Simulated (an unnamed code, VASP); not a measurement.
One calculation of NbOs3Au, two programs

```xyz
5
Lattice="4.1282 0.0000 0.0000 0.0000 4.1282 0.0000 0.0000 0.0000 4.1282" Properties=species:S:1:pos:R:3 pbc="T T T"
Nb    0.0000    0.0000    0.0000
Os    0.0000    2.0641    2.0641
Os    2.0641    0.0000    2.0641
Os    2.0641    2.0641    0.0000
Au    2.0641    2.0641    2.0641
```

Alike in both runs: task relaxation of cell and atoms; functional PBE; k mesh 4 × 4 × 4; occupations gaussian, width 0.1 eV; no spin polarisation.

|  | VASP | unnamed code |
| --- | --- | --- |
| version | VASP 6.6.1 | unnamed code |
| potentials or method | VASP PAW PBE potentials, release 64 (Nb_sv, Os, Au), cutoff 600 eV | scalar-relativistic, plane waves, PAW |
| valence electrons in the cell | 48 | 80 |

```tsv
	VASP	unnamed code	unnamed code less VASP
gap on the k mesh at the Fermi level, each at its own relaxed structure (eV)	none	none	-
relaxed volume (Å³/atom)	21.03	21.11	+0.081
relaxed cell length with the largest relative difference (Å)	4.720	4.726	+0.0061
```

A gap of «none» marks a metal or a gap that the smearing closes. VASP's potentials hold 48 valence electrons a cell and the unnamed code's 80, so a difference there can come from the potentials and not from the codes.

The k mesh is coarse, so the values compare programs but aren't converged. Neither program's run includes spin-orbit coupling. Noted on VASP's run: the volume moved by over 15 %.

How long it took:

|  | VASP | unnamed code |
| --- | --- | --- |
| wall time | not given | 26 s |
| run on | 1 core | 1 thread |
| processor | Intel Xeon 6975P-C (Granite Rapids) | Arm Neoverse V1 |
| launch command | `mpirun -np 1 vasp_std > vasp.out` | `dft run input.yaml --threads 1 --pin off --max-ram 2560MiB --backend cpu --events-out ev --progress --plain --runs-dir out` |

Each run was timed once on a host shared with other jobs, which can slow it. The unnamed code's time covers its whole relaxation, of 10 steps. The unnamed code was a development build.
